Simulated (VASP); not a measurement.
A run of VASP 6.6.1:

File INCAR:

```
SYSTEM = Na7W
PREC     = Accurate       ! precision mode
ENCUT    = 520            ! plane-wave cutoff, eV
EDIFF    = 1E-6           ! SCF threshold, eV
ISMEAR   = 0              ! smearing method
SIGMA    = 0.1            ! smearing width, eV
LREAL    = .FALSE.        ! projectors in reciprocal space
LASPH    = .TRUE.         ! aspherical terms in the spheres
NELM     = 80             ! most SCF steps
ALGO     = Fast           ! electronic algorithm
ISIF     = 2              ! what is computed and relaxed
LWAVE    = .FALSE.        ! write WAVECAR
LCHARG   = .FALSE.        ! write CHGCAR
GGA      = PE             ! functional
NBANDS   = 42             ! bands
```

The input KPOINTS:

```
Automatic mesh
0
G
  4 4 4
  0 0 0
```

File POSCAR:

```
Na7W
1.0
    0.0000000000      4.2288120700      4.2288120700
    4.2288120700      0.0000000000      4.2288120700
    4.2288120700      4.2288120700      0.0000000000
Na W
7 1
Direct
    0.5000000000      0.5000000000      0.5000000000
    0.5000000000      0.0000000000      0.0000000000
    0.5000000000      0.0000000000      0.5000000000
    0.0000000000      0.5000000000      0.5000000000
    0.0000000000      0.5000000000      0.0000000000
    0.5000000000      0.5000000000      0.0000000000
    0.0000000000      0.0000000000      0.5000000000
    0.0000000000      0.0000000000      0.0000000000
```

Potentials or basis: VASP PAW PBE potentials, release 64 (Na_pv, W_sv).

Command:

```bash
$ cat potpaw_PBE.64/Na_pv/POTCAR potpaw_PBE.64/W_sv/POTCAR > POTCAR
$ mpirun -np 1 vasp_std > vasp.out
```

Hardware: 1 thread of Intel Xeon 8481C (shared host).

Question: Estimate the wall time of this run.

Answer: Wall time 46 s on 1 thread of Intel Xeon 8481C (shared host), peak memory 0.33 GiB. Counts: scf iterations 14, k points 8.
